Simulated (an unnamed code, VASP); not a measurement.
Two plane-wave programs on AlNi3

File INCAR:

```
PREC     = Accurate       # precision mode
ENCUT    = 600            # plane-wave cutoff, eV
EDIFF    = 1E-6           # SCF threshold, eV
ISMEAR   = -1             # smearing method
SIGMA    = 0.05           # smearing width, eV
LREAL    = F              # projectors in reciprocal space
LASPH    = T              # aspherical terms in the spheres
NELM     = 150            # most SCF steps
ALGO     = Fast           # electronic algorithm
ISIF     = 3              # what is computed and relaxed
LWAVE    = F              # write WAVECAR
LCHARG   = F              # write CHGCAR
ISPIN    = 2              # spin polarisation
MAGMOM   = 1 1 1 0        # initial moments
LORBIT   = 11             # projections on sites
LMAXMIX  = 4              # l up to which the mixer works
GGA      = PE             # functional
IVDW     = 13             # dispersion correction
IBRION   = 2              # ionic algorithm
NSW      = 60             # ionic steps
EDIFFG   = -0.01          # ionic threshold
```

File KPOINTS:

```
regular mesh
0
Gamma
  8 8 8
```

Contents of POSCAR:

```
AlNi3
1.0
    3.5230547267      0.0000000000      0.0000000000
    0.0000000000      3.5230547267      0.0000000000
    0.0000000000      0.0000000000      3.5230547267
Ni Al
3 1
Direct
    0.5000000000      0.5000000000      0.0000000000
    0.5000000000      0.0000000000      0.5000000000
    0.0000000000      0.5000000000      0.5000000000
    0.0000000000      0.0000000000      0.0000000000
```

input.yaml

```yaml
crystal:
  lattice:
    - [3.5230547267, 0.0, 0.0]
    - [0.0, 3.5230547267, 0.0]
    - [0.0, 0.0, 3.5230547267]
  atoms:
    - { symbol: Ni, position: [0.5, 0.5, 0.0], spin: 1.0 }
    - { symbol: Ni, position: [0.5, 0.0, 0.5], spin: 1.0 }
    - { symbol: Ni, position: [0.0, 0.5, 0.5], spin: 1.0 }
    - { symbol: Al, position: [0.0, 0.0, 0.0] }
hamiltonian:
  xc: pbe
  pseudopotentials: { kind: paw }
  dispersion: d4
magnetization:
  spin_polarized: true
kpoints:
  mp_grid: { grid: [8, 8, 8] }
scf:
  occupations: { method: fermi_dirac, width: 0.05 }
output:
  forces: true
  stress: true
  write_density: true
  write_potential: true
  elf: true
  volumetric_format: npy
relax:
  f_tol: 0.01
  max_steps: 40
  cell: { stress_tol: 0.05 }
```

Alike in both runs: task relaxation of cell and atoms; functional PBE; dispersion D4; k mesh 8 × 8 × 8; occupations fermi-dirac, width 0.05 eV; collinear spin.

|  | VASP | unnamed code |
| --- | --- | --- |
| version | VASP 6.6.1 | unnamed code |
| potentials or method | VASP PAW PBE potentials, release 64 (Ni, Al) | unnamed-code PAW |
| plane-wave cutoff (eV) | 600 | 420 |
| valence electrons in the cell | 33 | 57 |

```tsv
	VASP	unnamed code	unnamed code less VASP
gap on the k mesh at the Fermi level, each at its own relaxed structure (eV)	none	none	-
net moment per atom (μB)	0.17	0.18	+0.009
size of the moment on the site where the two differ most (μB)	0.24	0.26	+0.024
relaxed volume (Å³/atom)	10.98	10.99	+0.005
relaxed length of the cell vector where the two differ most in proportion (Å)	3.528	3.529	+0.0006
```

Site moments also hang on the region over which each program counts them. A gap of «none» marks a metal or a gap that the smearing closes. VASP's potentials hold 33 valence electrons a cell and the unnamed code's 57, so a difference there can come from the potentials and not from the codes.

Noted on the unnamed code's run: the plane-wave basis is chosen anew once the cell has moved, so the energies of steps on either side of that aren't comparable.

Run times:

- unnamed code: 19 s of wall time on 2 threads of an Intel Xeon Platinum 8259CL (Skylake/Cascade Lake), started by `dft run input.yaml --threads 2 --pin off --max-ram 5632MiB --backend cpu --events-out ev --progress --plain --runs-dir out`.

Each time is that of a single run on a shared host, so it is rough. The unnamed code's time covers its whole relaxation, of 4 steps. The unnamed code was a development build. These times show the scale of the cost.
